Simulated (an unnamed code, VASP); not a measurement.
# AlFe3: VASP beside the unnamed code

The input POSCAR:

```
AlFe3
1.0
    0.0000000000      2.8618524308      2.8618524308
    2.8618524308      0.0000000000      2.8618524308
    2.8618524308      2.8618524308      0.0000000000
Al Fe
1 3
Direct
    0.0000000000      0.0000000000      0.0000000000
    0.5000000000      0.5000000000      0.5000000000
    0.2500000000      0.2500000000      0.2500000000
    0.7500000000      0.7500000000      0.7500000000
```

Contents of INCAR.step1:

```
SYSTEM = AlFe3
PREC     = Accurate       ! precision mode
ENCUT    = 520            ! plane-wave cutoff, eV
ISMEAR   = 0              ! smearing method
SIGMA    = 0.1            ! smearing width, eV
LREAL    = .False.        ! projectors in reciprocal space
LASPH    = .True.         ! aspherical terms in the spheres
NELM     = 150            ! most SCF steps
ISPIN    = 2              ! spin polarisation
MAGMOM   = -0.13 2.9 2.89 2.89 ! initial moments
LMAXMIX  = 4              ! l up to which the mixer works
NBANDS   = 26             ! bands
GGA      = PE             ! functional
ALGO     = Normal         ! electronic algorithm
EDIFF    = 1E-4           ! SCF threshold, eV
LWAVE    = .True.         ! write WAVECAR
LCHARG   = .False.        ! write CHGCAR
```

File INCAR.step2:

```
SYSTEM = AlFe3
PREC     = Accurate       ! precision mode
ENCUT    = 520            ! plane-wave cutoff, eV
EDIFF    = 1E-7           ! SCF threshold, eV
ISMEAR   = 0              ! smearing method
SIGMA    = 0.1            ! smearing width, eV
LREAL    = .False.        ! projectors in reciprocal space
LASPH    = .True.         ! aspherical terms in the spheres
NELM     = 150            ! most SCF steps
ALGO     = Normal         ! electronic algorithm
ISIF     = 2              ! what is computed and relaxed
LWAVE    = .False.        ! write WAVECAR
LCHARG   = .False.        ! write CHGCAR
ISPIN    = 2              ! spin polarisation
MAGMOM   = -0.13 2.9 2.89 2.89 ! initial moments
LORBIT   = 11             ! projections on sites
LMAXMIX  = 4              ! l up to which the mixer works
METAGGA  = R2SCAN         ! meta-GGA
LMIXTAU  = .True.       
NBANDS   = 26             ! bands
ISTART   = 1
```

The input KPOINTS:

```
regular mesh
0
Gamma
  12 12 12
  0 0 0
```

Input for the unnamed code:

```yaml
crystal:
  lattice:
    - [0.0, 2.8618523912, 2.8618523912]
    - [2.8618523912, 0.0, 2.8618523912]
    - [2.8618523912, 2.8618523912, 0.0]
  atoms:
    - { symbol: Al, position: [0.0, 0.0, 0.0], spin: -0.13 }
    - { symbol: Fe, position: [0.5, 0.5, 0.5], spin: 2.9 }
    - { symbol: Fe, position: [0.25, 0.25, 0.25], spin: 2.89 }
    - { symbol: Fe, position: [0.75, 0.75, 0.75], spin: 2.89 }
basis:
  ecutwfc: 500
kpoints:
  mp_grid: { grid: [12, 12, 12] }
hamiltonian:
  xc: r2scan
scf:
  occupations: { method: gaussian, width: 0.1 }
output:
  forces: true
  stress: true
  eigenvalues: true
  populations: true
magnetization:
  spin_polarized: true
```

Alike in both runs: task single point; functional r2SCAN; k mesh 12 × 12 × 12; occupations gaussian, width 0.1 eV; collinear spin.

```csv
,VASP,unnamed code
version,VASP 6.6.1,unnamed code
potentials or method,"VASP PAW PBE potentials, release 64 (Al, Fe)","scalar-relativistic, plane waves, PAW"
plane-wave cutoff (eV),520,500
valence electrons in the cell,27,51
```

|  | VASP | unnamed code | unnamed code less VASP |
| --- | --- | --- | --- |
| gap on the k mesh at the Fermi level (eV) | none | none | - |
| pressure (GPa) | 4.4 | 4.9 | +0.44 |
| net moment per atom (μB) | 1.79 | 1.80 | +0.005 |
| size of the moment on the site where the two differ most (μB) | 2.54 | 2.59 | +0.056 |

VASP's potentials were made for PBE, not for r2SCAN. Site moments also hang on the region over which each program counts them. A gap of «none» marks a metal or a gap that the smearing closes. With one functional, cell and mesh, what is left measures potentials, basis and numerics. VASP's potentials hold 27 valence electrons a cell and the unnamed code's 51, so a difference there can come from the potentials and not from the codes. The unnamed code's warnings: stability check not made.

Cost of the runs:

- unnamed code: 77 s of wall time on 1 thread of an Arm Neoverse V1, started by `dft run input.yaml --threads 1 --pin off --max-ram 2560MiB --backend cpu --events-out ev --progress --plain --runs-dir out`.

Each run was timed once on a shared host, so it is rough. A time includes anything else that the run computed. The unnamed code was a development build. These times show the scale of the cost.
